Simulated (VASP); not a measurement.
Here is a VASP 6.6.1 calculation.

Contents of INCAR:

```
PREC = Accurate ; ENCUT = 500
EDIFF = 1E-8 ; ISMEAR = 0
SIGMA = 0.01 ; LREAL = False
LASPH = True ; NELM = 120
ALGO = Normal ; ISIF = 2
LWAVE = False ; LCHARG = False
NBANDS = 16 ; IBRION = 8
NSW = 1 ; LEPSILON = True
GGA_COMPAT = False
```

The input KPOINTS:

```
Automatic mesh
0
Gamma
  10 10 10
```

Contents of POSCAR:

```
InP
1.0
    0.0000000000      2.9133909250      2.9133909250
    2.9133909250      0.0000000000      2.9133909250
    2.9133909250      2.9133909250      0.0000000000
In P
1 1
Direct
    0.0000000000      0.0000000000      0.0000000000
    0.7500000000      0.7500000000      0.7500000000
```

Potentials or basis: VASP PAW LDA potentials, release 64 (In_d, P).

The run is started by

```sh
$ cat potpaw_LDA.64/In_d/POTCAR potpaw_LDA.64/P/POTCAR > POTCAR
$ mpirun -np 1 vasp_std > vasp.out
```

What does it give for the electronic dielectric tensor (diagonal)?

14.32.

Estimate the Born charges (mean of the diagonal).

In +2.52; P -2.52 e.

Estimate the highest phonon frequency at Γ, LO-TO splitting left out.

303 cm⁻¹.

Born effective charge tensors (e):
atom 1, In
```
2.52 0.00 0.00
0.00 2.52 0.00
0.00 0.00 2.52
```
atom 2, P
```
-2.52  0.00  0.00
 0.00 -2.52  0.00
 0.00  0.00 -2.52
```

Time and hardware: the LDA phonon run behind this took 23 min of wall time on one MPI rank of Intel Xeon 8481C. The host was shared with other jobs.
